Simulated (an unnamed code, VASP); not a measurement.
One calculation of HgS, two programs

Contents of INCAR:

```
SYSTEM = HgS
PREC = Accurate
ENCUT = 500
EDIFF = 1E-6
ISMEAR = 0
SIGMA = 0.03
LREAL = .FALSE.
LASPH = .TRUE.
NELM = 120
ALGO = Normal
ISIF = 2
LWAVE = .FALSE.
LCHARG = .TRUE.
GGA = PE
LELF = .TRUE.
LVHAR = .TRUE.
NBANDS = 16
GGA_COMPAT = .FALSE.
```

File KPOINTS:

```
regular mesh
0
G
  8 8 8
  0 0 0
```

The input POSCAR:

```
HgS
1.0
    0.0000000000      2.9258500000      2.9258500000
    2.9258500000      0.0000000000      2.9258500000
    2.9258500000      2.9258500000      0.0000000000
Hg S
1 1
Direct
    0.0000000000      0.0000000000      0.0000000000
    0.7500000000      0.7500000000      0.7500000000
```

input.yaml

```yaml
crystal:
  lattice:
    - [0.0, 2.92585, 2.92585]
    - [2.92585, 0.0, 2.92585]
    - [2.92585, 2.92585, 0.0]
  atoms:
    - { symbol: Hg, position: [0.0, 0.0, 0.0] }
    - { symbol: S, position: [0.75, 0.75, 0.75] }
kpoints:
  mp_grid: { grid: [8, 8, 8] }
scf:
  occupations: { method: gaussian, width: 0.03 }
hamiltonian:
  xc: pbe
  pseudopotentials: { kind: all_electron, lapw: { basis_error: 0.001 } }
output:
  forces: true
  stress: true
  eigenvalues: true
```

Alike in both runs: task single point; functional PBE; k mesh 8 × 8 × 8; occupations gaussian, width 0.03 eV; no spin polarisation.

```csv
,VASP,unnamed code
version,VASP 6.6.1,unnamed code
potentials or method,"VASP PAW PBE potentials, release 64 (Hg, S), cutoff 500 eV","all-electron LAPW, scalar-relativistic"
```

```csv
,VASP,unnamed code,unnamed code less VASP
gap on the k mesh at the Fermi level (eV),none,none,-
pressure (GPa),4.6,4.3,-0.31
```

A gap of «none» marks a metal or a gap that the smearing closes. The unnamed code ran all-electron here, and VASP with PAW potentials.

Neither program's run includes spin-orbit coupling.

Run times:

- unnamed code: 29 s of wall time on 1 thread of an Intel Xeon at 2.5 GHz (Skylake/Cascade Lake), started by `dft run input.yaml --threads 1 --pin off --max-ram 3072MiB --backend cpu --events-out ev --progress --plain --runs-dir out`.

Each run was timed once on a host shared with other jobs, which can slow it. A time includes anything else that the run computed. The unnamed code was a development build. These times show the scale of the cost.
